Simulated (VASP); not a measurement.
Crystal: Co.

```xyz
2
Lattice="2.5071 0.0000 0.0000 -1.2535 2.1712 0.0000 0.0000 0.0000 4.0686" Properties=species:S:1:pos:R:3 pbc="T T T"
Co    0.0000    1.4475    1.0171
Co    1.2535    0.7237    3.0514
```

| Item | Value |
| --- | --- |
| Program | VASP 6.6.1 |
| Task | relaxation of cell and atoms |
| Functional | PBEsol |
| Potentials or basis | VASP PAW PBE potentials, release 64 (Co) |
| Cutoff | 600 eV |
| k mesh | 14 × 14 × 8 |
| Occupations | fermi-dirac, width 0.1 eV |
| Spin | no spin polarisation |

At the start: pressure -24.2 GPa; volume 11.07 Å³/atom.

Task: Where does the relaxation end?

Result: Over 9 steps the energy falls by 100.1 meV/atom and the volume is 9.89 Å³/atom (-10.7 %); space group P6_3/mmc (No. 194, to 0.1 Å) before and after.

The path:
| step | energy change (eV) | largest force (eV/Å) | pressure (GPa) | volume (Å³) |
| --- | --- | --- | --- | --- |
| 1 | 0.0000 | 0.0000 | -24.25 | 22.15 |
| 2 | 0.1914 | 0.0000 | 55.40 | 17.20 |
| 3 | -0.1997 | 0.0000 | -1.02 | 19.86 |
| 4 | -0.2000 | 0.0000 | -0.18 | 19.80 |
| 5 | -0.1999 | 0.0000 | 0.47 | 19.76 |
| 6 | -0.2001 | 0.0000 | -0.57 | 19.83 |
| 7 | -0.2001 | 0.0000 | -0.26 | 19.81 |
| 8 | -0.2002 | 0.0000 | 0.10 | 19.78 |
| 9 | -0.2002 | 0.0000 | 0.02 | 19.79 |

Final structure:
```yaml
crystal:
  lattice:
    - [2.42060, 0.00000, 0.00000]
    - [-1.21030, 2.09630, 0.00000]
    - [0.00000, 0.00000, 3.89963]
  atoms:
    - { symbol: Co, position: [0.33333, 0.66667, 0.25000] }
    - { symbol: Co, position: [0.66667, 0.33333, 0.75000] }
```

Caveat: the PAW data sets were made with another functional, which shifts forces and pressure a little; the run has no spin polarisation.

Cost: the PBEsol cell relaxation behind this (2 atoms in its input) took 82 s of wall time on one MPI rank of Intel Xeon 6975P-C (Granite Rapids). The command was `mpirun -np 1 vasp_std > vasp.out`. The host was shared with other jobs.
